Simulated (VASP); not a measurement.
# SnH (Pm-3m) in VASP: single point with PBE

Aim: the single point of SnH with PBE.

All numbers are computed with VASP 6.6.1; they aren't measurements. Logs are shortened: lines on timing, memory, paths and dates and some standing lists are left out, and cuts for length are marked.

## (1) The cell of the first run

It takes space group Pm-3m (No. 221, cubic). Conventional cell: a = 3.387 Å, b = 3.387 Å, c = 3.387 Å, α = 90.00°, β = 90.00°, γ = 90.00°. Sn (site symmetry m-3m) has 8 H at 2.93 Å and 6 Sn at 3.39 Å within 3.9 Å. Within 3.9 Å of H (site symmetry m-3m) lie 8 Sn at 2.93 Å and 6 H at 3.39 Å.

The cell was generated, and may not be a known phase.

## (2) Single point, PBE

File INCAR:

```
PREC     = Accurate       # precision mode
ENCUT    = 500            # plane-wave cutoff, eV
EDIFF    = 1E-6           # SCF threshold, eV
ISMEAR   = 0              # smearing method
SIGMA    = 0.1            # smearing width, eV
LREAL    = False          # projectors in reciprocal space
LASPH    = True           # aspherical terms in the spheres
NELM     = 120            # most SCF steps
ALGO     = Normal         # electronic algorithm
ISIF     = 2              # what is computed and relaxed
LWAVE    = False          # write WAVECAR
LCHARG   = False          # write CHGCAR
GGA      = PE             # functional
NBANDS   = 14             # bands
GGA_COMPAT= False
```

File KPOINTS:

```
Automatic mesh
0
Gamma
  6 6 6
```

File POSCAR:

```
SnH
1.0
    3.3870574900      0.0000000000      0.0000000000
    0.0000000000      3.3870574900      0.0000000000
    0.0000000000      0.0000000000      3.3870574900
Sn H
1 1
Direct
    0.0000000000      0.0000000000      0.0000000000
    0.5000000000      0.5000000000      0.5000000000
```

Potentials or basis: VASP PAW PBE potentials, release 64 (Sn_d, H).

Started as:

```
$ cat potpaw_PBE.64/Sn_d/POTCAR potpaw_PBE.64/H/POTCAR > POTCAR
$ mpirun -np 1 vasp_std > vasp.out
```

OUTCAR:

```text
PREC = Accurate
   ENCUT = 500
   EDIFF = 1E-6
   ISMEAR = 0
   LREAL = False
   LASPH = True
   NELM = 120
   ISIF = 2
   GGA = PE

 ion  position               nearest neighbor table
   1  0.000  0.000  0.000-
   2  0.500  0.500  0.500-

  LATTYP: Found a simple cubic cell.
 ALAT       =     3.3870574900

  Lattice vectors:

 A1 = (   3.3870574900,   0.0000000000,   0.0000000000)
 A2 = (   0.0000000000,   3.3870574900,   0.0000000000)
 A3 = (   0.0000000000,   0.0000000000,   3.3870574900)

Analysis of symmetry for initial positions (statically):
=====================================================================
 Subroutine PRICEL returns:
 Original cell was already a primitive cell.

 Routine SETGRP: Setting up the symmetry group for a
 simple cubic supercell.

 Subroutine GETGRP returns: Found 48 space group operations
 (whereof 48 operations were pure point group operations)
 out of a pool of 48 trial point group operations.

The static configuration has the point symmetry O_h .

Analysis of symmetry for dynamics (positions and initial velocities):
=====================================================================
 Subroutine PRICEL returns:
 Original cell was already a primitive cell.

 Routine SETGRP: Setting up the symmetry group for a
 simple cubic supercell.

 Subroutine GETGRP returns: Found 48 space group operations
 (whereof 48 operations were pure point group operations)
 out of a pool of 48 trial point group operations.

The dynamic configuration has the point symmetry O_h .

 Subroutine INISYM returns: Found 48 space group operations
 (whereof 48 operations are pure point group operations),
 and found     1 'primitive' translations

----------------------------------------------------------------------------------------

                                     Primitive cell

  volume of cell :      38.8569

  direct lattice vectors                    reciprocal lattice vectors
     3.387057490  0.000000000  0.000000000     0.295241520  0.000000000  0.000000000
     0.000000000  3.387057490  0.000000000     0.000000000  0.295241520  0.000000000
     0.000000000  0.000000000  3.387057490     0.000000000  0.000000000  0.295241520

  length of vectors
     3.387057490  3.387057490  3.387057490     0.295241520  0.295241520  0.295241520

  position of ions in fractional coordinates (direct lattice)
     0.000000000  0.000000000  0.000000000
     0.500000000  0.500000000  0.500000000

  ion indices of the primitive-cell ions
   primitive index   ion index
                 1           1
                 2           2

----------------------------------------------------------------------------------------

 KPOINTS: Automatic mesh

Automatic generation of k-mesh.
 Grid dimensions read from file:
 generate k-points for:    6    6    6

 Generating k-lattice:

  Cartesian coordinates                     Fractional coordinates (reciprocal lattice)
     0.049206920  0.000000000  0.000000000     0.166666667  0.000000000  0.000000000
     0.000000000  0.049206920  0.000000000     0.000000000  0.166666667  0.000000000
     0.000000000  0.000000000  0.049206920     0.000000000  0.000000000  0.166666667

  Length of vectors
     0.049206920  0.049206920  0.049206920

  Shift w.r.t. Gamma in fractional coordinates (k-lattice)
     0.000000000  0.000000000  0.000000000

 Subroutine IBZKPT returns following result:
 ===========================================

 Found     20 irreducible k-points:

 Following reciprocal coordinates:
            Coordinates               Weight
  0.000000  0.000000  0.000000      1.000000
  0.166667  0.000000  0.000000      6.000000
  0.333333  0.000000  0.000000      6.000000
  0.500000  0.000000  0.000000      3.000000
  0.166667  0.166667  0.000000     12.000000
  0.333333  0.166667  0.000000     24.000000
[... 12 lines left out ...]
  0.500000  0.500000  0.333333      6.000000
  0.500000  0.500000  0.500000      1.000000
   k-points           NKPTS =     20   k-points in BZ     NKDIM =     20   number of bands    NBANDS=     14
   number of dos      NEDOS =    301   number of ions     NIONS =      2
   total plane-waves  NPLWV =  21952
   dimension x,y,z NGX =    28 NGY =   28 NGZ =   28
   dimension x,y,z NGXF=    56 NGYF=   56 NGZF=   56
   ions per type =               1   1
   NGX,Y,Z   is equivalent  to a cutoff of  13.74, 13.74, 13.74 a.u.
   NGXF,Y,Z  is equivalent  to a cutoff of  27.49, 27.49, 27.49 a.u.
 SYSTEM =  unknown system
   PREC   = accura    normal or accurate (medium, high low for compatibility)
   ISTART =      0    job   : 0-new  1-cont  2-samecut
   ICHARG =      2    charge: 1-file 2-atom 10-const
   ISPIN  =      1    spin polarized calculation?
   LNONCOLLINEAR =      F non collinear calculations
   LSORBIT =      F    spin-orbit coupling
   LASPH  =      T    aspherical Exc in radial PAW
   ENCUT  =  500.0 eV  36.75 Ry    6.06 a.u.   6.18  6.18  6.18*2*pi/ulx,y,z
   NELM   =    120;   NELMIN=  2; NELMDL= -5     # of ELM steps
   EDIFF  = 0.1E-05   stopping-criterion for ELM
   LREAL  =      F    real-space projection
[... 7 lines left out ...]
   TEBEG  =    0.0;   TEEND  =   0.0 temperature during run
   PSTRESS=    0.0 pullay stress
   NELECT =      15.0000    total number of electrons
   NUPDOWN=      -1.0000    fix difference up-down
   EMIN   =  10.00;   EMAX   =-10.00  energy-range for DOS
   EFERMI =   0.00;   METHOD = LEGACY
   ISMEAR =     0;   SIGMA  =   0.10  broadening in eV -4-tet -1-fermi 0-gaus
   EFERMI_NEDOS =   21; number of points for ismear=-14 and -15
   IALGO  =     38    algorithm
   IMIX   =      4    mixing-type and parameters
     AMIX     =   0.40;   BMIX     =  1.00
     AMIX_MAG =   1.60;   BMIX_MAG =  1.00
  volume/ion in A,a.u.               =      19.43       131.11
  Fermi-wavevector in a.u.,A,eV,Ry     =   1.192018  2.252587 19.332601  1.420906
  Thomas-Fermi vector in A             =   2.328066
   LORBIT       =      0    0 simple, 1 ext, 2 COOP (PROOUT), +10 PAW based schemes
   GGA     = PE    functional components
   LHFCALC =     F    Hartree Fock is set to
   AEXX    =    0.0000 exact exchange contribution
   IVDW    =     0    specifies the selected vdW correction
   LEPSILON=     F    determine dielectric tensor
   LRPA    =     F    only Hartree local field effects (RPA)
 non-spin polarized calculation
 Gauss-broadening in eV      SIGMA  =   0.10
  energy-cutoff  :      500.00
  volume of cell :       38.86
 maximum number of plane-waves:      1021
 NGX is ok and might be reduce to    28

 number of electron      15.0000003 magnetization

 Free energy of the ion-electron system (eV)
  ---------------------------------------------------
  ext. energy  EPLUGINS =         0.00000000
  ---------------------------------------------------
  free energy    TOTEN  =        -5.68892950 eV

  energy without entropy =       -5.67234007  energy(sigma->0) =       -5.68063479

 E-fermi :   4.8259     XC(G=0):  -9.3458

 val. band max:        4.7979418676   @ k =   0.5000   0.3333   0.3333
 cond. band min:       4.8274464600   @ k =   0.5000   0.3333   0.1667
 fundamental gap:      0.0295045924
 Fermi energy:         4.8259088999

 k-point     1 :       0.0000    0.0000    0.0000
  band No.  band energies     occupation
      1     -16.9254      2.00000
      2     -16.9254      2.00000
      3     -16.7671      2.00000
      4     -16.7671      2.00000
      5     -16.7671      2.00000
      6      -5.0208      2.00000
      7       5.1911      0.00000
      8       8.4567      0.00000
      9       8.4567      0.00000
     10       8.4567      0.00000
     11      12.0276      0.00000
     12      12.0276      0.00000
     13      21.3958      0.00000
     14      21.7635      0.00000

 k-point     2 :       0.1667    0.0000    0.0000
  band No.  band energies     occupation
      1     -16.9239      2.00000
      2     -16.8935      2.00000
      3     -16.7766      2.00000
      4     -16.7766      2.00000
      5     -16.7663      2.00000
      6      -4.6676      2.00000
      7       3.9154      2.00000
      8       7.6451      0.00000
      9       8.7952      0.00000
     10       8.7952      0.00000
     11      12.3277      0.00000
     12      14.5944      0.00000
     13      18.7617      0.00000
     14      19.3201      0.00000

 k-point     3 :       0.3333    0.0000    0.0000
  band No.  band energies     occupation
      1     -16.9208      2.00000
      2     -16.8296      2.00000
      3     -16.7955      2.00000
      4     -16.7955      2.00000
      5     -16.7648      2.00000
      6      -3.6487      2.00000
      7       1.2697      2.00000
      8       7.6711      0.00000
      9       9.6621      0.00000
     10       9.6621      0.00000
     11      13.2130      0.00000
     12      15.3925      0.00000
     13      16.5117      0.00000
     14      16.5117      0.00000
[... 256 lines left out ...]
 k-point    19 :       0.5000    0.5000    0.3333
  band No.  band energies     occupation
      1     -16.8492      2.00000
      2     -16.8358      2.00000
      3     -16.8358      2.00000
      4     -16.7542      2.00000
      5     -16.7203      2.00000
      6       0.7643      2.00000
      7       3.2273      2.00000
      8       4.0643      2.00000
      9       4.0643      2.00000
     10       6.3771      0.00000
     11      10.3619      0.00000
     12      10.7110      0.00000
     13      10.7110      0.00000
     14      23.4890      0.00000

 k-point    20 :       0.5000    0.5000    0.5000
  band No.  band energies     occupation
      1     -16.8473      2.00000
      2     -16.8473      2.00000
      3     -16.8473      2.00000
      4     -16.7197      2.00000
      5     -16.7197      2.00000
      6       1.6563      2.00000
      7       3.5524      2.00000
      8       4.6816      1.95878
      9       4.6816      1.95878
     10       4.6816      1.95878
     11       9.4148      0.00000
     12       9.4148      0.00000
     13       9.4148      0.00000
     14      24.6735      0.00000

------------------------ aborting loop because EDIFF is reached ----------------------------------------

  FORCE on cell =-STRESS in cart. coord.  units (eV):
  Direction    XX          YY          ZZ          XY          YZ          ZX
  --------------------------------------------------------------------------------------
  -------------------------------------------------------------------------------------
  Total       -1.7269474     -1.7269474     -1.7269474      0.0000000      0.0000000     -0.0000000
  in kB      -71.2068847    -71.2068847    -71.2068847      0.0000000      0.0000000     -0.0000000
  external PRESSURE =     -71.2068847 kB  Pullay stress =       0.0000000 kB

 VOLUME and BASIS-vectors are now :
 -----------------------------------------------------------------------------
  energy-cutoff  :      500.00
  volume of cell :       38.86
      direct lattice vectors                 reciprocal lattice vectors
     3.387057490  0.000000000  0.000000000     0.295241520  0.000000000  0.000000000
     0.000000000  3.387057490  0.000000000     0.000000000  0.295241520  0.000000000
     0.000000000  0.000000000  3.387057490     0.000000000  0.000000000  0.295241520

 POSITION                                       TOTAL-FORCE (eV/Angst)
 -----------------------------------------------------------------------------------
      0.00000      0.00000      0.00000         0.000000      0.000000      0.000000
      1.69353      1.69353      1.69353         0.000000      0.000000      0.000000
 -----------------------------------------------------------------------------------
    total drift:                               -0.000000     -0.000000     -0.000000

  FREE ENERGIE OF THE ION-ELECTRON SYSTEM (eV)
  ---------------------------------------------------
  free  energy   TOTEN  =        -5.6889295042 eV

  energy  without entropy=       -5.6723400717  energy(sigma->0) =       -5.68063479
```

Wall time 8 s (1 thread of Intel Xeon (Emerald Rapids), shared host); peak memory 0.15 GiB.

What came out:

- Free energy: -5.6889 eV
- Pressure: -7.1 GPa
- Band gap on the k mesh: zero (an odd number of electrons rules out a gap without spin polarisation)

Caveat: the cell stands under tension; spin-orbit coupling is left out, which moves the levels of the heavy elements; an odd number of electrons without spin polarisation forces a metal; a magnetic or distorted state may lie lower.

The gap in the log of VASP goes by the Fermi energy; the results here count the filled bands.